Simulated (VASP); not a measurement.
Here is a VASP 6.6.1 calculation.

Contents of INCAR:

```
PREC     = Accurate       # precision mode
ENCUT    = 600            # plane-wave cutoff, eV
EDIFF    = 1E-7           # SCF threshold, eV
ISMEAR   = 0              # smearing method
SIGMA    = 0.2            # smearing width, eV
LREAL    = F              # projectors in reciprocal space
LASPH    = T              # aspherical terms in the spheres
NELM     = 60             # most SCF steps
ALGO     = Normal         # electronic algorithm
ISIF     = 3              # what is computed and relaxed
LWAVE    = F              # write WAVECAR
LCHARG   = F              # write CHGCAR
GGA      = PE             # functional
IBRION   = 2              # ionic algorithm
NSW      = 80             # ionic steps
EDIFFG   = -0.025         # ionic threshold
KPAR     = 4
```

The input KPOINTS:

```
regular mesh
0
Gamma
  6 4 4
```

File POSCAR:

```
TiGe8Mo3
1.0
    3.2489185739     -0.0169367158      0.0224666966
   -0.0340038574      6.5606803990     -0.0591465673
    0.0563638984     -0.0739081550      8.3229097559
Ti Ge Mo
1 8 3
Direct
    0.6009997277      0.5184075094      0.4858244074
   -0.0323942906      0.7653604750      0.6545678748
    0.4690003957      0.0000792177      0.1968424414
    0.0456642359      0.2556682556      0.6639216367
    0.4389746817      0.4594506502      0.1261784866
   -0.0337482081      0.7868884495      0.3469340031
    0.4920332543     -0.0021490357      0.8292600673
    0.0563295429      0.2575805433      0.3393748344
    0.5005951415      0.4864127584      0.8507059215
    0.0391039405      0.7373519747      0.0194299032
    0.4539892375     -0.0237538107      0.4855554656
   -0.0305476590      0.2587030127      0.0014049582
```

Potentials or basis: VASP PAW PBE potentials, release 64 (Ti_sv, Ge_d, Mo_sv).

The run is started by

```bash
$ cat potpaw_PBE.64/Ti_sv/POTCAR potpaw_PBE.64/Ge_d/POTCAR potpaw_PBE.64/Mo_sv/POTCAR > POTCAR
$ mpirun -np 4 vasp_std > vasp.out
```

Question: Estimate the space group after relaxing (to 0.1 Å).

Answer: Pmmm (No. 47).

Question: Estimate the relaxed volume.

Answer: 15.59 Å³/atom.

Question: Predict the relaxed cell.

Answer: a = 3.344 Å, b = 6.679 Å, c = 8.376 Å, α = 90.00°, β = 90.00°, γ = 90.00°.

The path:
| step | energy change (eV) | largest force (eV/Å) | pressure (GPa) | volume (Å³) |
| --- | --- | --- | --- | --- |
| 1 | 0.0000 | 7.2927 | 24.15 | 177.38 |
| 2 | -0.4628 | 0.9827 | -19.55 | 240.78 |
| 3 | -3.8599 | 1.7940 | -7.33 | 203.83 |
| 4 | -3.8823 | 1.8828 | -6.23 | 202.14 |
| 5 | -3.8856 | 1.9502 | -5.36 | 200.90 |
| 6 | -4.7204 | 1.5121 | -0.15 | 190.32 |
| 7 | -4.8566 | 1.2109 | 4.29 | 184.21 |
| 8 | -5.2073 | 1.0588 | 0.23 | 187.71 |
| 9 | -5.2105 | 1.0518 | -0.14 | 188.09 |
| 10 | -5.3604 | 0.3383 | -0.66 | 188.16 |
| 11 | -5.3712 | 0.2958 | -0.73 | 188.18 |
| 12 | -5.3908 | 0.2097 | 0.94 | 186.10 |
| 13 | -5.3909 | 0.2142 | 0.85 | 186.22 |
| 14 | -5.4026 | 0.0926 | -0.17 | 187.47 |
| 15 | -5.4027 | 0.0904 | -0.19 | 187.51 |
| 16 | -5.4059 | 0.0433 | -0.03 | 187.29 |
| 17 | -5.4060 | 0.0463 | -0.05 | 187.26 |
| 18 | -5.4064 | 0.0214 | 0.07 | 187.10 |

Cost: the PBE cell relaxation behind this (12 atoms in its input) took 60 min of wall time on 4 MPI ranks of Intel Xeon 6975P-C (Granite Rapids). The host was shared, so the time is rough.
